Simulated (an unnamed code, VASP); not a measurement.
## BC5: VASP beside the unnamed code

```
B C
1.0
     2.61437    0.00000    0.00000
    -1.30718    2.26411    0.00000
     0.00000    0.00000   13.49126
B C
1 5
Cartesian
  0.0000 0.0000 0.0000
  1.3072 0.7547 12.8006
  0.0000 0.0000 7.5511
  1.3072 0.7547 6.7456
  0.0000 0.0000 5.9401
  1.3072 0.7547 0.6907
```

Change from the starting cell: species swapped into the Ca5Mg type (P-6m2, No. 187).

Alike in both runs: functional PBE; k mesh 6 × 6 × 2; occupations gaussian, width 0.1 eV; no spin polarisation.

The unnamed code relaxed the structure, and its values are those at the end. VASP's run is a single point on that final structure, the one shown.

|  | VASP | unnamed code |
| --- | --- | --- |
| version | VASP 6.6.1 | unnamed code |
| potentials or method | VASP PAW PBE potentials, release 64 (B, C) | scalar-relativistic, plane waves, PAW |
| plane-wave cutoff (eV) | 520 | 420 |
| valence electrons in the cell | 23 | 23 |

The unnamed code gave:

* gap on the k mesh at the Fermi level (eV): none
* pressure (GPa): -0.2
* rms of the force components (eV/Å): 0.004

Task: What did VASP give for the same quantities?

Result: gap on the k mesh at the Fermi level (eV): none; pressure (GPa): 0.1; rms of the force components (eV/Å): 0.049.

A gap of «none» marks a metal or a gap that the smearing closes. The functional is the same, so the differences come from potentials, cutoffs and numerics.

The k mesh is coarse, so the values compare programs but aren't converged.

How long it took:

|  | VASP | unnamed code |
| --- | --- | --- |
| wall time | not given | 36 s |
| run on | 1 core | 1 thread |
| processor | Intel Xeon 6975P-C (Granite Rapids) | AMD EPYC 9R45 (Zen 5) |
| launch command | `mpirun -np 1 vasp_std > vasp.out` | `dft run input.yaml --threads 1 --pin off --max-ram 2560MiB --backend cpu --events-out ev --progress --plain --runs-dir out` |

Each run was timed once on a shared host, so it is rough. The unnamed code's time covers its whole relaxation, of 26 steps. The unnamed code was a development build.
